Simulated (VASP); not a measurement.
A run of VASP 6.6.1 is set up as follows.

Contents of INCAR:

```
SYSTEM = Hf32HO64
PREC = Accurate
ENCUT = 520
EDIFF = 1E-6
ISMEAR = -1
SIGMA = 0.01
LREAL = Auto
LASPH = .True.
NELM = 120
ALGO = Normal
ISIF = 2
LWAVE = .False.
LCHARG = .False.
GGA = PE
NELECT = 706.0
NBANDS = 406
GGA_COMPAT = .False.
```

Contents of KPOINTS:

```
Automatic mesh
0
Gamma
  1 1 1
  0 0 0
```

Contents of POSCAR:

```
Hf32HO64
1.0
    7.2095496100      7.2095496100      0.0000000000
   -7.2095496100      7.2095496100      0.0000000000
    0.0000000000      0.0000000000     10.5294135800
Hf O H
32 64 1
Direct
   -0.0124052826      0.2613928195      0.2534634982
    0.2449830566      0.0053958294      0.2572341735
    0.0018619055      0.0046368361      0.0098711100
    0.2453897394      0.2558712541      0.0017792064
   -0.0056228200      0.2369379632      0.7545887470
    0.2257103547     -0.0137663246      0.7371410517
   -0.0246820550      0.0027401850      0.4977769142
    0.2296221109      0.2512022384      0.4893408318
   -0.0123857252      0.7644231329      0.2559795927
    0.2525496874      0.5050760029      0.2575096874
    0.0153404867      0.5051642886      0.0151120477
    0.2457157653      0.7649620709     -0.0016647651
    0.0003012671      0.7320522481      0.7607588912
    0.2368045984      0.4841007676      0.7407787661
   -0.0187297414      0.5049029686      0.5037630975
    0.2254859995      0.7490579568      0.4872457484
    0.4939399398      0.2652803023      0.2424869135
    0.7354894254      0.0125692318      0.2383185902
    0.4968924820     -0.0000148414      0.0036142564
    0.7482130357      0.2542404310     -0.0192973710
    0.4851917511      0.2454093661      0.7588359921
    0.7363702710     -0.0106479606      0.7284954610
    0.4774601308     -0.0180471052      0.5132324758
    0.7247461052      0.2586024233      0.4857553520
    0.5048676681      0.7655893639      0.2570652183
    0.7478813229      0.5025923526      0.2267659050
    0.5008817049      0.5001070379      0.0053020047
    0.7480931947      0.7568205082     -0.0249800236
    0.4833774908      0.7521605778      0.7652455608
    0.7384964787      0.4864093029      0.7340480969
    0.4852909945      0.4948449894      0.5157454362
    0.7168726591      0.7540226913      0.4813269952
    0.1224171478      0.1402969055      0.3420853377
    0.3594369469      0.3546689652      0.3523856264
    0.1152207204      0.3895877901      0.4001918975
    0.3584258573      0.1066554836      0.4171645426
    0.1268138857      0.3689826888      0.1535626830
    0.3830366180      0.1194349920      0.1662006138
    0.1391269988      0.1158169435      0.0980785864
    0.3744278278      0.3735570383      0.1008379044
    0.1351010192      0.1256019514      0.8492326692
    0.3694859102      0.3868674398      0.8548860705
    0.1185941628      0.3739877865      0.8978251190
    0.3934327598      0.1482386637      0.9207876513
    0.1098482628      0.3612860221      0.6468331734
    0.3843088889      0.0967773353      0.6713377669
    0.1273423514      0.1112159626      0.5950106293
    0.3596186503      0.3566079213      0.6050514543
    0.1289113815      0.6444534335      0.3355210595
    0.3588743597      0.8618272758      0.3572224580
    0.1130371582      0.8891180929      0.3974922220
    0.3426859698      0.5944195868      0.4244459548
    0.1303034934      0.8678452661      0.1492407899
    0.4240069998      0.5995056188      0.1866858952
    0.1719447909      0.6061362688      0.0918520289
    0.3802593294      0.8694817068      0.1081247300
    0.1483738316      0.6275973875      0.8504382444
    0.3584667753      0.8878930511      0.8574385393
    0.1098683056      0.8743741761      0.8955936557
    0.4042563902      0.6551232401      0.9315508338
    0.0962042066      0.8646007500      0.6428798668
    0.3984344592      0.5962656799      0.6774050564
    0.1339028167      0.6109192999      0.5993816229
    0.3496542276      0.8534353507      0.6104543193
    0.6345879074      0.1588970271      0.3279440943
    0.8694045175      0.3958903336      0.3425231588
    0.6112954676      0.4015571231      0.3859013581
    0.8763647997      0.1505864525      0.4067194215
    0.6256249341      0.3698125603      0.1350633622
    0.8858292606      0.1196941621      0.1528922753
    0.6334081527      0.1205743142      0.0835953487
    0.8776367238      0.3690976058      0.0894990013
    0.6349196202      0.1331651146      0.8319002700
    0.8617379498      0.3600117400      0.8358817833
    0.6196446715      0.3826243176      0.8892214109
    0.8830329694      0.1196141294      0.9049374809
    0.6085208144      0.3571309082      0.6411471967
    0.8798080800      0.1122397436      0.6562053952
    0.6270913226      0.1062708548      0.5761972359
    0.8555070474      0.3727022693      0.5868651614
    0.6741589646      0.6660508298      0.3057572937
    0.8730210402      0.9049348230      0.3334049872
    0.6183125495      0.9127769911      0.3813409901
    0.8935010297      0.6611812468      0.4229931673
    0.6294696265      0.8719915723      0.1350660214
    0.9146554718      0.6034114800      0.1676950940
    0.6628913398      0.6040463324      0.0669444689
    0.8832895735      0.8604100583      0.0855498735
    0.6433353331      0.6409526600      0.8236390312
    0.8556647549      0.8586148698      0.8256427515
    0.6125333397      0.8837663716      0.8886337239
    0.8972077106      0.6268395038      0.9150929372
    0.6021634131      0.8591377180      0.6407728169
    0.8929647271      0.6003207876      0.6688012534
    0.6532360903      0.5907990416      0.5753765824
    0.8391788430      0.8834166965      0.5767563363
    0.5213131476      0.7258026206      0.4527276817
```

Potentials or basis: VASP PAW PBE potentials, release 64 (Hf_pv, O, H).

The run is started by

```console
$ cat potpaw_PBE.64/Hf_pv/POTCAR potpaw_PBE.64/O/POTCAR potpaw_PBE.64/H/POTCAR > POTCAR
$ mpirun -np 1 vasp_gam > vasp.out
```

(1) What does it give for the largest force?

## Answers

(1) 0.369 eV/Å.

Caveat: the k points lie up to 0.62 Å⁻¹ apart; the cell carries a net charge on a neutralising background, which shifts energy and pressure.

Run time: the PBE single point behind this (97 atoms in its input) took 31 min of wall time on one MPI rank of Intel Xeon 8259CL. The host was shared with other jobs, which can slow a run.
